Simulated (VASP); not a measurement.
Here is a VASP 6.6.1 calculation.

INCAR

```
PREC = Accurate ; ENCUT = 400
EDIFF = 1E-6 ; ISMEAR = 0
SIGMA = 0.05 ; LREAL = False
LASPH = True ; NELM = 120
ALGO = Normal ; ISIF = 2
LWAVE = False ; LCHARG = True
GGA = PE ; LELF = True
LVHAR = True ; NBANDS = 140
GGA_COMPAT = False ; NELMDL = -8
```

The input KPOINTS:

```
Automatic mesh
0
Gamma
  1 1 1
```

POSCAR

```
W9Se19
1.0
    9.9600000000      0.0000000000      0.0000000000
   -4.9800000000      8.6256130000      0.0000000000
    0.0000000000      0.0000000000     16.1500000000
W Se
9 19
Direct
   -0.0000827271     -0.0070248920      0.1575427864
    0.0057758094      0.3250624622      0.1571632198
    0.0057957566      0.6664591838      0.1581095356
    0.3366679909     -0.0057521709      0.1576014241
    0.3367165118      0.3287396502      0.1571811146
    0.3333495960      0.6597710795      0.1580145511
    0.6686776981     -0.0048046440      0.1584207430
    0.6671960654      0.3264140183      0.1607723839
    0.6687030892      0.6596103952      0.1586528793
    0.2236381805      0.1052472445      0.2602660681
    0.2236864146      0.1048581707      0.0544838390
    0.2245652096      0.4366334312      0.2609013622
    0.2256898648      0.4391253120      0.0534697833
    0.2250020203      0.7741054462      0.2615263777
    0.2251765080      0.7727833373      0.0540336223
    0.5562846546      0.1040255342      0.2624944892
    0.5592957175      0.1077293869      0.0551533746
    0.5559629726      0.4381857846      0.2624319505
    0.5596334172      0.4379491637      0.0551472446
    0.5563355311      0.7713180501      0.2612637152
    0.5571137532      0.7715100364      0.0555362848
    0.8911046166      0.1049058194      0.2612945511
    0.8890481632      0.1032027521      0.0538469969
    0.9024758413      0.4433157388      0.2602391331
    0.8912319255      0.4389168631      0.0578056347
    0.8908399097      0.7725382532      0.2617382043
    0.8892264493      0.7713930593      0.0543672446
   -0.0050845776      0.4795447002      0.3958657585
```

Potentials or basis: VASP PAW PBE potentials, release 64 (W_sv, Se).

Command:

```console
$ cat potpaw_PBE.64/W_sv/POTCAR potpaw_PBE.64/Se/POTCAR > POTCAR
$ mpirun -np 1 vasp_gam > vasp.out
```

Task: Estimate the largest force.

Result: 0.619 eV/Å.

Forces in eV/Å, atoms in the order of the input:
```
W    0.001 -0.001 -0.002
W    0.055 -0.007  0.012
W    0.016  0.047 -0.018
W    0.027 -0.002 -0.002
W    0.028  0.016  0.005
W    0.008  0.002 -0.005
W    0.023  0.016  0.011
W    0.008  0.011  0.048
W    0.025  0.010  0.004
Se   0.011 -0.001  0.042
Se   0.018 -0.002 -0.039
Se   0.060 -0.013  0.032
Se   0.033  0.006 -0.055
Se   0.017  0.028  0.037
Se   0.021  0.017 -0.059
Se   0.014 -0.016  0.068
Se   0.020  0.020 -0.033
Se   0.005  0.013  0.058
Se   0.041  0.006 -0.033
Se   0.011  0.007  0.044
Se   0.018  0.011 -0.041
Se   0.022  0.003  0.054
Se   0.012 -0.001 -0.045
Se   0.045  0.009 -0.018
Se   0.011  0.007 -0.005
Se   0.019  0.013  0.048
Se   0.012  0.009 -0.056
Se  -0.581 -0.207 -0.049
```

Caveat: the k points lie up to 0.73 Å⁻¹ apart.

Cost: the PBE single point behind this (28 atoms in its input) took 5.3 min on one MPI rank of Intel Xeon 6975P-C (Granite Rapids). The host was shared with other jobs.
